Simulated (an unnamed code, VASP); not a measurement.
# One calculation of Cr, two programs

Contents of INCAR:

```
ALGO = Normal
EDIFF = 1E-7
EDIFFG = -0.04
ENCUT = 700
GGA = PE
GGA_COMPAT = F
IBRION = 2
ISIF = 3
ISMEAR = 0
LASPH = T
LCHARG = F
LREAL = F
LWAVE = F
NELM = 120
NELMIN = 4
NSW = 90
PREC = Accurate
SIGMA = 0.1
```

KPOINTS

```
k-points
0
Gamma
  6 6 2
```

The input POSCAR:

```
Cr
1.0
    2.8812770771      0.0000000000      0.0000000000
   -1.4406385386      2.4952591441      0.0000000000
    0.0000000000      0.0000000000      7.8473806572
Cr
4
Direct
    0.0000000000      0.0000000000      0.2500000000
    0.0000000000      0.0000000000      0.7500000000
    0.3333333333      0.6666666667      0.7500000000
    0.6666666667      0.3333333333      0.2500000000
```

Input for the unnamed code:

```yaml
crystal:
  lattice:
    - [2.8812770771, 0.0, 0.0]
    - [-1.4406385386, 2.4952591441, 0.0]
    - [0.0, 0.0, 7.8473806572]
  atoms:
    - { symbol: Cr, position: [0.0, 0.0, 0.25] }
    - { symbol: Cr, position: [0.0, 0.0, 0.75] }
    - { symbol: Cr, position: [0.3333333333, 0.6666666667, 0.75] }
    - { symbol: Cr, position: [0.6666666667, 0.3333333333, 0.25] }
basis:
  ecutwfc: 420
kpoints:
  mp_grid: { grid: [6, 6, 2] }
hamiltonian:
  xc: pbe
scf:
  occupations: { method: gaussian, width: 0.1 }
  lower_state_search: "off"
output:
  forces: true
  stress: true
  eigenvalues: true
relax:
  adjacent_minimum: "off"
  f_tol: 0.04
  max_steps: 70
  cell: { stress_tol: 0.4 }
```

Alike in both runs: task relaxation of cell and atoms; functional PBE; k mesh 6 × 6 × 2; occupations gaussian, width 0.1 eV; no spin polarisation.

```csv
,VASP,unnamed code
version,VASP 6.6.1,unnamed code
potentials or method,"VASP PAW PBE potentials, release 64 (Cr_sv)","scalar-relativistic, plane waves, PAW"
plane-wave cutoff (eV),700,420
valence electrons in the cell,56,56
```

The unnamed code gave:

```
gap on the k mesh at the Fermi level, each at its own relaxed structure (eV)  : none
relaxed volume (Å³/atom)                                                      : 13.87
relaxed length of the cell vector where the two differ most in proportion (Å) : 3.803
```

**Question.** Estimate VASP's values.

**Answer.** gap on the k mesh at the Fermi level, each at its own relaxed structure (eV): none; relaxed volume (Å³/atom): 13.76; relaxed length of the cell vector where the two differ most in proportion (Å): 3.789.

A gap of «none» marks a metal or a gap that the smearing closes.

The k mesh is coarse, so the values compare programs but aren't converged.
